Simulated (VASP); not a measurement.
# NbRu: single point with LDA

The system is NbRu.

```
Nb Ru
1.0
     2.32893   -1.63712    0.00000
     2.32893    1.63712    0.00000
    -0.01449    0.00000    4.23709
Nb Ru
1 1
Direct
  0.00000 0.00000 0.00000
  0.50000 0.50000 0.50000
```

| Quantity | Value |
| --- | --- |
| Program | VASP 6.6.1 |
| Task | single point |
| Functional | LDA |
| Potentials or basis | VASP PAW LDA potentials, release 64 (Nb_sv, Ru_pv) |
| Cutoff | 500 eV |
| k mesh | 12 × 12 × 8 |
| Occupations | fermi-dirac, width 0.1 eV |
| Spin | no spin polarisation |

The pressure is -14.3 GPa and the band gap on the k mesh is zero (an odd number of electrons rules out a gap without spin polarisation).

Stress tensor (GPa, compression positive):
```
-14.79   0.00   0.22
  0.00 -13.32   0.00
  0.22   0.00 -14.75
```

Levels at points of the mesh, in eV from the Fermi level:
| k point | band 10 | band 11 | band 12 | band 13 | band 14 | band 15 | band 16 | band 17 | band 18 | band 19 |
| --- | --- | --- | --- | --- | --- | --- | --- | --- | --- | --- |
| (0.00, 0.00, 0.00) | -3.53 | -2.49 | -1.62 | -0.62 | -0.24 | 0.71 | 2.60 | 2.77 | 2.98 | 5.03 |
| (0.50, 0.00, 0.00) | -2.98 | -2.33 | -2.07 | -1.50 | -0.66 | 0.14 | 2.23 | 3.41 | 3.77 | 7.03 |
| (0.50, 0.50, 0.00) | -5.03 | -3.91 | 1.04 | 1.21 | 1.57 | 2.51 | 3.54 | 4.39 | 5.43 | 8.08 |
| (0.00, 0.00, 0.50) | -2.99 | -1.84 | -1.48 | -0.91 | -0.68 | -0.38 | -0.23 | 1.86 | 1.99 | 2.67 |
| (0.50, 0.00, 0.50) | -3.44 | -3.05 | -0.16 | 0.54 | 1.18 | 1.90 | 2.20 | 3.00 | 3.32 | 5.27 |
| (0.50, 0.50, 0.50) | -3.44 | -2.91 | -1.94 | -1.07 | -0.06 | 1.25 | 1.54 | 5.34 | 7.29 | 7.62 |

It took 100 s on 1 thread of Intel(R) Xeon(R) Processor (Emerald Rapids) (shared host), peak memory 0.3 GiB.

Caveat: the cell stands under tension.
